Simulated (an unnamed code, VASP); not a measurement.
# Two plane-wave programs on Si

```
CELL_PARAMETERS angstrom
0.00000 0.00000 3.86084
3.34558 -3.34558 -1.93042
6.69117 6.69117 0.00000
ATOMIC_POSITIONS crystal
Si 0.97296 0.00000 0.17861
Si 0.47296 0.00000 0.67861
Si 0.47296 0.00000 0.32139
Si 0.97296 0.00000 0.82139
Si 0.84843 0.64278 0.00000
Si 0.34843 0.64278 0.50000
Si 0.20565 0.35722 0.00000
Si 0.70565 0.35722 0.50000
```

Change from the starting cell: mode 4 frozen in at +0.000 Å and mode 7 at -0.104 Å (largest displacements).

Alike in both runs: task single point; functional PBE; k mesh 10 × 10 × 4; occupations gaussian, width 0.05 eV; no spin polarisation.

```csv
,VASP,unnamed code
version,VASP 6.6.1,unnamed code
potentials or method,"VASP PAW PBE potentials, release 64 (Si)","scalar-relativistic, plane waves, PAW"
plane-wave cutoff (eV),520,420
valence electrons in the cell,32,32
```

|  | VASP | unnamed code | unnamed code less VASP |
| --- | --- | --- | --- |
| gap on the k mesh at the Fermi level (eV) | 0.28 | 0.28 | -0.001 |
| least direct gap on the mesh (eV) | 0.63 | 0.63 | 0.000 |
| pressure (GPa) | -0.4 | -0.4 | +0.05 |
| traceless stress, the component that is largest in VASP (GPa) | 0.17 | 0.19 | +0.014 |
| rms of the force components (eV/Å) | 0.152 | 0.151 | -0.0006 |

Atom by atom the forces differ by 0.001 eV/Å (rms over components).

Time and hardware:

- unnamed code: 29 s of wall time on 2 threads of an Arm Neoverse N1, started by `dft run input.yaml --threads 2 --pin off --max-ram 4096MiB --backend cpu --events-out ev --progress --plain --runs-dir out`.

Each time is that of a single run on a shared host, so it is rough. A time includes anything else that the run computed. The unnamed code was a development build. These times show the scale of the cost.
